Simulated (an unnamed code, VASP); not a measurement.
**FeNi3 in VASP and in the unnamed code**

```
CELL_PARAMETERS angstrom
3.48882 0.00000 0.00000
0.00000 3.48882 0.00000
0.00000 0.00000 3.48882
ATOMIC_POSITIONS crystal
Fe 0.00000 0.00000 0.00000
Ni 0.00000 0.50000 0.50000
Ni 0.50000 0.00000 0.50000
Ni 0.50000 0.50000 0.00000
```

Alike in both runs: functional PBEsol; k mesh 12 × 12 × 12; occupations gaussian, width 0.1 eV; collinear spin.

The unnamed code relaxed the structure, and its values are those at the end. VASP's run is a single point on that final structure, the one shown.

```csv
,VASP,unnamed code
version,VASP 6.6.1,unnamed code
potentials or method,"VASP PAW PBE potentials, release 64 (Fe, Ni)","scalar-relativistic, plane waves, PAW"
plane-wave cutoff (eV),520,420
valence electrons in the cell,38,70
```

The unnamed code gave:

| Quantity | Value |
| --- | --- |
| gap on the k mesh at the Fermi level (eV) | none |
| pressure (GPa) | 0.0 |
| net moment per atom (μB) | 1.19 |
| size of the moment on the site where the two differ most (μB) | 0.68 |

**Question.** What did VASP give for the same quantities?

**Answer.** gap on the k mesh at the Fermi level (eV): none; pressure (GPa): -0.1; net moment per atom (μB): 1.19; size of the moment on the site where the two differ most (μB): 0.63.

VASP's potentials were made for PBE, not for PBEsol. Site moments also hang on the region over which each program counts them. A gap of «none» marks a metal or a gap that the smearing closes. VASP's potentials hold 38 valence electrons a cell and the unnamed code's 70, so a difference there can come from the potentials and not from the codes.

How long it took:

- unnamed code: 85 s of wall time on 1 thread of an Arm Neoverse V2, started by `dft run input.yaml --threads 1 --pin off --max-ram 2560MiB --backend cpu --events-out ev --progress --plain --runs-dir out`.

Each time is that of a single run on a host shared with other jobs, which can slow it. The unnamed code's time covers its whole relaxation, of 4 steps. The unnamed code was a development build.
